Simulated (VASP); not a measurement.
A run of VASP 6.6.1 is set up as follows.

File INCAR:

```
PREC = Accurate
ENCUT = 520
EDIFF = 1E-6
ISMEAR = 0
SIGMA = 0.1
LREAL = False
LASPH = True
NELM = 80
ALGO = Normal
ISIF = 2
LWAVE = False
LCHARG = False
GGA = PE
NBANDS = 22
```

The input KPOINTS:

```
Automatic mesh
0
Gamma
  6 6 6
```

The input POSCAR:

```
Zr2N
1.0
   -1.9027137000      1.9958283100      3.5590752000
    1.9027137000     -1.9958283100      3.5590752000
    1.9027137000      1.9958283100     -3.5590752000
Zr N
2 1
Direct
    0.2172345300      0.2172345300      0.0000000000
    0.7827654700      0.7827654700      0.0000000000
    0.0000000000      0.5000000000      0.5000000000
```

Potentials or basis: VASP PAW PBE potentials, release 64 (Zr_sv, N).

Command:

```console
$ cat potpaw_PBE.64/Zr_sv/POTCAR potpaw_PBE.64/N/POTCAR > POTCAR
$ mpirun -np 1 vasp_std > vasp.out
```

**Question.** Predict the pressure.

**Answer.** -8.6 GPa.

**Question.** Estimate the largest force.

**Answer.** 0.464 eV/Å.

**Question.** Estimate the band gap on the k mesh.

**Answer.** Zero (an odd number of electrons rules out a gap without spin polarisation).

Stress tensor (GPa, compression positive):
```
-11.33   0.00   0.00
  0.00   6.05   0.00
  0.00   0.00 -20.47
```

Caveat: the cell stands under tension.

Time and hardware: the PBE single point behind this (3 atoms in its input) needed 90 s of wall time on one MPI rank of Intel Xeon 8259CL. The host was shared with other jobs, which can slow a run.
